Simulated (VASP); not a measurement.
# NaF (P1) in VASP: further runs

NaF is run at these levels: PBE+D3(BJ); tasks: single point.

Everything below comes from runs of VASP 6.6.1. Logs are shortened: lines on timing, memory, paths and dates and some standing lists are left out, and cuts for length are marked.

## (1) The cell of the first run

The typed cell holds 2 atoms: a = 3.281 Å, b = 3.281 Å, c = 3.281 Å, α = 60.00°, β = 60.00°, γ = 60.00°.

## (2) Single point, PBE+D3(BJ)

Input file INCAR:

```
  PREC = Accurate
  ENCUT = 600
  EDIFF = 1E-6
  ISMEAR = 0
  SIGMA = 0.01
  LREAL = False
  LASPH = True
  NELM = 120
  ALGO = Normal
  ISIF = 2
  LWAVE = False
  LCHARG = False
  GGA = PE
  IVDW = 12
  NBANDS = 14
  GGA_COMPAT = False
```

Input file KPOINTS:

```
regular mesh
0
Gamma
  5 5 5
```

Input file POSCAR:

```
NaF
1.0
    0.0000000000      2.3200000000      2.3200000000
    2.3200000000      0.0000000000      2.3200000000
    2.3200000000      2.3200000000      0.0000000000
Na F
1 1
Direct
    0.9781996552      0.9539603448      0.0375596552
    0.4716100000      0.5289700000      0.4931600000
```

Potentials or basis: VASP PAW PBE potentials, release 64 (Na_pv, F).

Run with:

```sh
> cat potpaw_PBE.64/Na_pv/POTCAR potpaw_PBE.64/F/POTCAR > POTCAR
> mpirun -np 1 vasp_std > vasp.out
```

OUTCAR:

```text
PREC = Accurate
   ENCUT = 600
   EDIFF = 1E-6
   ISMEAR = 0
   LREAL = False
   LASPH = True
   NELM = 120
   ISIF = 2
   GGA = PE
   IVDW = 12
 IVDW          = 12

 ion  position               nearest neighbor table
   1  0.978  0.954  0.038-   2 2.17   2 2.21   2 2.26
   2  0.472  0.529  0.493-   1 2.17   1 2.21   1 2.26

  LATTYP: Found a face centered cubic cell.
 ALAT       =     4.6400000000

  Lattice vectors:

 A1 = (   0.0000000000,   2.3200000000,   2.3200000000)
 A2 = (   2.3200000000,   0.0000000000,   2.3200000000)
 A3 = (   2.3200000000,   2.3200000000,   0.0000000000)

Analysis of symmetry for initial positions (statically):
=====================================================================
 Subroutine PRICEL returns:
 Original cell was already a primitive cell.

 Routine SETGRP: Setting up the symmetry group for a
 face centered cubic supercell.

 Subroutine GETGRP returns: Found  1 space group operations
 (whereof  1 operations were pure point group operations)
 out of a pool of 48 trial point group operations.

The static configuration has the point symmetry C_1 .

Analysis of symmetry for dynamics (positions and initial velocities):
=====================================================================
 Subroutine PRICEL returns:
 Original cell was already a primitive cell.

 Routine SETGRP: Setting up the symmetry group for a
 face centered cubic supercell.

 Subroutine GETGRP returns: Found  1 space group operations
 (whereof  1 operations were pure point group operations)
 out of a pool of 48 trial point group operations.

The dynamic configuration has the point symmetry C_1 .

 Subroutine INISYM returns: Found  1 space group operations
 (whereof  1 operations are pure point group operations),
 and found     1 'primitive' translations

----------------------------------------------------------------------------------------

                                     Primitive cell

  volume of cell :      24.9743

  direct lattice vectors                    reciprocal lattice vectors
     0.000000000  2.320000000  2.320000000    -0.215517241  0.215517241  0.215517241
     2.320000000  0.000000000  2.320000000     0.215517241 -0.215517241  0.215517241
     2.320000000  2.320000000  0.000000000     0.215517241  0.215517241 -0.215517241

  length of vectors
     3.280975465  3.280975465  3.280975465     0.373286812  0.373286812  0.373286812

  position of ions in fractional coordinates (direct lattice)
     0.978199655  0.953960345  0.037559655
     0.471610000  0.528970000  0.493160000

  ion indices of the primitive-cell ions
   primitive index   ion index
                 1           1
                 2           2

----------------------------------------------------------------------------------------

 KPOINTS: regular mesh

Automatic generation of k-mesh.
 Grid dimensions read from file:
 generate k-points for:    5    5    5

 Generating k-lattice:

  Cartesian coordinates                     Fractional coordinates (reciprocal lattice)
    -0.043103448  0.043103448  0.043103448     0.200000000  0.000000000  0.000000000
     0.043103448 -0.043103448  0.043103448     0.000000000  0.200000000  0.000000000
     0.043103448  0.043103448 -0.043103448     0.000000000  0.000000000  0.200000000

  Length of vectors
     0.074657362  0.074657362  0.074657362

  Shift w.r.t. Gamma in fractional coordinates (k-lattice)
     0.000000000  0.000000000  0.000000000

 Subroutine IBZKPT returns following result:
 ===========================================

 Found     63 irreducible k-points:

 Following reciprocal coordinates:
            Coordinates               Weight
  0.000000  0.000000  0.000000      1.000000
  0.200000  0.000000  0.000000      2.000000
  0.000000  0.200000  0.000000      2.000000
  0.000000  0.000000  0.200000      2.000000
  0.200000  0.200000  0.200000      2.000000
  0.400000  0.000000  0.000000      2.000000
[... 16 lines left out ...]
  0.200000  0.400000  0.400000      2.000000
  0.400000  0.000000  0.200000      2.000000
 [... further k-points ...]
   k-points           NKPTS =     63   k-points in BZ     NKDIM =     63   number of bands    NBANDS=     14
   number of dos      NEDOS =    301   number of ions     NIONS =      2
   total plane-waves  NPLWV =  21952
   dimension x,y,z NGX =    28 NGY =   28 NGZ =   28
   dimension x,y,z NGXF=    56 NGYF=   56 NGZF=   56
   ions per type =               1   1
   NGX,Y,Z   is equivalent  to a cutoff of  14.19, 14.19, 14.19 a.u.
   NGXF,Y,Z  is equivalent  to a cutoff of  28.38, 28.38, 28.38 a.u.
 SYSTEM =  unknown system
   PREC   = accura    normal or accurate (medium, high low for compatibility)
   ISTART =      0    job   : 0-new  1-cont  2-samecut
   ICHARG =      2    charge: 1-file 2-atom 10-const
   ISPIN  =      1    spin polarized calculation?
   LNONCOLLINEAR =      F non collinear calculations
   LSORBIT =      F    spin-orbit coupling
   LASPH  =      T    aspherical Exc in radial PAW
   ENCUT  =  600.0 eV  44.10 Ry    6.64 a.u.   6.55  6.55  6.55*2*pi/ulx,y,z
   NELM   =    120;   NELMIN=  2; NELMDL= -5     # of ELM steps
   EDIFF  = 0.1E-05   stopping-criterion for ELM
   LREAL  =      F    real-space projection
   EDIFFG = 0.1E-04   stopping-criterion for IOM
   NSW    =      0    number of steps for IOM
   IBRION =     -1    ionic relax: 0-MD 1-quasi-New 2-CG
   NFREE  =      0    steps in history (QN), initial steepest desc. (CG)
   ISIF   =      2    stress and relaxation
   ISYM   =      2    0-nonsym 1-usesym 2-fastsym
   POTIM  = 0.5000    time-step for ionic-motion
   TEBEG  =    0.0;   TEEND  =   0.0 temperature during run
   PSTRESS=    0.0 pullay stress
   NELECT =      14.0000    total number of electrons
   NUPDOWN=      -1.0000    fix difference up-down
   EMIN   =  10.00;   EMAX   =-10.00  energy-range for DOS
   EFERMI =   0.00;   METHOD = LEGACY
   ISMEAR =     0;   SIGMA  =   0.01  broadening in eV -4-tet -1-fermi 0-gaus
   EFERMI_NEDOS =   21; number of points for ismear=-14 and -15
   IALGO  =     38    algorithm
   IMIX   =      4    mixing-type and parameters
     AMIX     =   0.40;   BMIX     =  1.00
     AMIX_MAG =   1.60;   BMIX_MAG =  1.00
  volume/ion in A,a.u.               =      12.49        84.27
  Fermi-wavevector in a.u.,A,eV,Ry     =   1.349852  2.550851 24.791186  1.822101
  Thomas-Fermi vector in A             =   2.477405
   LORBIT       =      0    0 simple, 1 ext, 2 COOP (PROOUT), +10 PAW based schemes
   GGA     = PE    functional components
   LHFCALC =     F    Hartree Fock is set to
   AEXX    =    0.0000 exact exchange contribution
   IVDW    =    12    specifies the selected vdW correction
   LEPSILON=     F    determine dielectric tensor
   LRPA    =     F    only Hartree local field effects (RPA)
 non-spin polarized calculation
 Gauss-broadening in eV      SIGMA  =   0.01
  energy-cutoff  :      600.00
  volume of cell :       24.97
 maximum number of plane-waves:       869
 NGX is ok and might be reduce to    28

 number of electron      14.0000002 magnetization

 Free energy of the ion-electron system (eV)
  ---------------------------------------------------
  ext. energy  EPLUGINS =         0.00000000
  ---------------------------------------------------
  free energy    TOTEN  =        -8.51095474 eV

  energy without entropy =       -8.51095474  energy(sigma->0) =       -8.51095474

 E-fermi :  -1.9650     XC(G=0):  -9.1240

 val. band max:       -2.1119883982   @ k =   0.0000   0.0000   0.0000
 cond. band min:       4.1631405099   @ k =   0.0000   0.0000   0.0000
 fundamental gap:      6.2751289081
 Fermi energy:        -1.9650306666

 k-point     1 :       0.0000    0.0000    0.0000
  band No.  band energies     occupation
      1     -21.3829      2.00000
      2     -21.0290      2.00000
      3     -21.0278      2.00000
      4     -20.9300      2.00000
      5      -2.1278      2.00000
      6      -2.1238      2.00000
      7      -2.1120      2.00000
      8       4.1631      0.00000
      9      16.8598      0.00000
     10      16.9268      0.00000
     11      17.0449      0.00000
     12      19.6386      0.00000
     13      21.8875      0.00000
     14      21.8924      0.00000

 k-point     2 :       0.2000    0.0000    0.0000
  band No.  band energies     occupation
      1     -21.6620      2.00000
      2     -21.0421      2.00000
      3     -21.0334      2.00000
      4     -20.5946      2.00000
      5      -2.7632      2.00000
      6      -2.2059      2.00000
      7      -2.1888      2.00000
      8       5.4327      0.00000
      9      13.8023      0.00000
     10      17.3770      0.00000
     11      17.4726      0.00000
     12      20.9085      0.00000
     13      20.9278      0.00000
     14      22.3350      0.00000

 k-point     3 :       0.0000    0.2000    0.0000
  band No.  band energies     occupation
      1     -21.6401      2.00000
      2     -21.0337      2.00000
      3     -21.0321      2.00000
      4     -20.6267      2.00000
      5      -2.7545      2.00000
      6      -2.2141      2.00000
      7      -2.2093      2.00000
      8       5.4439      0.00000
      9      13.8873      0.00000
     10      17.3924      0.00000
     11      17.4583      0.00000
     12      20.8522      0.00000
     13      20.8791      0.00000
     14      22.2926      0.00000
[... 324 lines left out ...]
 k-point    23 :       0.2000    0.4000    0.4000
  band No.  band energies     occupation
      1     -21.7309      2.00000
      2     -21.0698      2.00000
      3     -21.0617      2.00000
      4     -20.4478      2.00000
      5      -3.2914      2.00000
      6      -2.4836      2.00000
      7      -2.3745      2.00000
      8       7.8944      0.00000
      9      11.7888      0.00000
     10      15.5556      0.00000
     11      17.6639      0.00000
     12      18.2746      0.00000
     13      23.0759      0.00000
     14      24.6917      0.00000

 k-point    24 :       0.4000    0.0000    0.2000
  band No.  band energies     occupation
      1     -21.7429      2.00000
      2     -21.0689      2.00000
      3     -21.0612      2.00000
      4     -20.4368      2.00000
      5      -3.2878      2.00000
      6      -2.4788      2.00000
      7      -2.3757      2.00000
      8       7.8831      0.00000
      9      11.7787      0.00000
     10      15.5737      0.00000
     11      17.6168      0.00000
     12      18.2949      0.00000
     13      23.0894      0.00000
     14      24.7419      0.00000

 [... further k-points ...]

------------------------ aborting loop because EDIFF is reached ----------------------------------------

 Edisp (eV)   -0.34591

 E8    (eV) :    -0.1493

  FORCE on cell =-STRESS in cart. coord.  units (eV):
  Direction    XX          YY          ZZ          XY          YZ          ZX
  --------------------------------------------------------------------------------------
  -------------------------------------------------------------------------------------
  Total      -0.06007     0.10209     0.31462     0.03481     0.08594    -0.04955
  in kB      -3.85376     6.54910    20.18411     2.23322     5.51313    -3.17888
  external pressure =        7.63 kB  Pullay stress =        0.00 kB

 VOLUME and BASIS-vectors are now :
 -----------------------------------------------------------------------------
  energy-cutoff  :      600.00
  volume of cell :       24.97
      direct lattice vectors                 reciprocal lattice vectors
     0.000000000  2.320000000  2.320000000    -0.215517241  0.215517241  0.215517241
     2.320000000  0.000000000  2.320000000     0.215517241 -0.215517241  0.215517241
     2.320000000  2.320000000  0.000000000     0.215517241  0.215517241 -0.215517241

 POSITION                                       TOTAL-FORCE (eV/Angst)
 -----------------------------------------------------------------------------------
      2.30033      2.35656      4.48261         0.152513     -0.277335      0.413519
      2.37134      2.23827      2.32135        -0.152513      0.277335     -0.413519
 -----------------------------------------------------------------------------------
    total drift:                               -0.000682      0.000061     -0.000186

  FREE ENERGIE OF THE ION-ELECTRON SYSTEM (eV)
  ---------------------------------------------------
  free  energy   TOTEN  =        -8.8568668442 eV

  energy  without entropy=       -8.8568668442  energy(sigma->0) =       -8.85686684
```

It took 21 s on 1 thread of AMD EPYC 7R13 (Zen 3), shared host; peak memory 0.14 GiB.

What came out:

```yaml
Free_energy: -8.8569 eV
Pressure: 0.8 GPa
Largest_force: 0.521 eV/Å
Band_gap_on_the_k_mesh: 6.28 eV
Dispersion_energy_per_atom: -0.173 eV
```

Forces on the atoms (eV/Å):
```
Na   0.153 -0.277  0.414
F   -0.153  0.277 -0.414
```

Caveat: the k points lie up to 0.47 Å⁻¹ apart.

(Part 1 of 2 ends here.)
